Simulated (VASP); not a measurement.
Wanted: the native input for a VASP 6.6.1 run.

```
Task                   : single point
Functional             : PBE
Dispersion             : D3(BJ)
Potentials or basis    : VASP PAW PBE potentials, release 64 (In_d, Sb)
Cutoff                 : 400 eV
k mesh                 : 6 × 6 × 1
Occupations            : gaussian, width 0.05 eV
Spin                   : no spin polarisation
Dipole correction      : yes
Further INCAR settings : ALGO = Normal; EDIFF = 1e-06; NBANDS = 26; NELMDL = -8
```

The structure of InSb lies in POSCAR:

```
InSb
1.0
    4.6453220799      0.0000000000      0.0000000000
   -2.3226610400      4.0229669299      0.0000000000
    0.0000000000      0.0000000000     19.0491156800
In Sb
2 2
Direct
    0.3333333333      0.6666666667      0.2898242863
    0.1666666667      1.6666666667      0.4725387956
    0.6666666667      0.3333333333      0.2362314385
    0.5000000000      1.3333333333      0.3971717117
```

This cell differs from its parent crystal: layers slid over each other, then relaxed in part.

These files were run (other wordings do the same):

INCAR

```
ALGO = Normal
DIPOL = 0.5 0.5 0.349
EDIFF = 1E-6
ENCUT = 400
GGA = PE
GGA_COMPAT = False
IDIPOL = 3
ISIF = 2
ISMEAR = 0
IVDW = 12
LASPH = True
LCHARG = False
LDIPOL = True
LREAL = False
LWAVE = False
NBANDS = 26
NELM = 120
NELMDL = -8
PREC = Accurate
SIGMA = 0.05
```

KPOINTS

```
k-points
0
Gamma
  6 6 1
```

Potentials or basis: VASP PAW PBE potentials, release 64 (In_d, Sb).

The run is started by

```bash
$ cat potpaw_PBE.64/In_d/POTCAR potpaw_PBE.64/Sb/POTCAR > POTCAR
$ mpirun -np 1 vasp_std > vasp.out
```

It gave:

* Largest force: 0.471 eV/Å
* Band gap on the k mesh: zero (bands 18 and 19 overlap by 0.02 eV)
* Dispersion energy per atom: -0.235 eV

Caveat: the cell differs from its parent crystal (layers slid over each other, then relaxed in part); spin-orbit coupling is left out, which moves the levels of the heavy elements.

It took 3.9 min on 1 thread of Intel Xeon 8481C (shared host), peak memory 0.39 GiB.
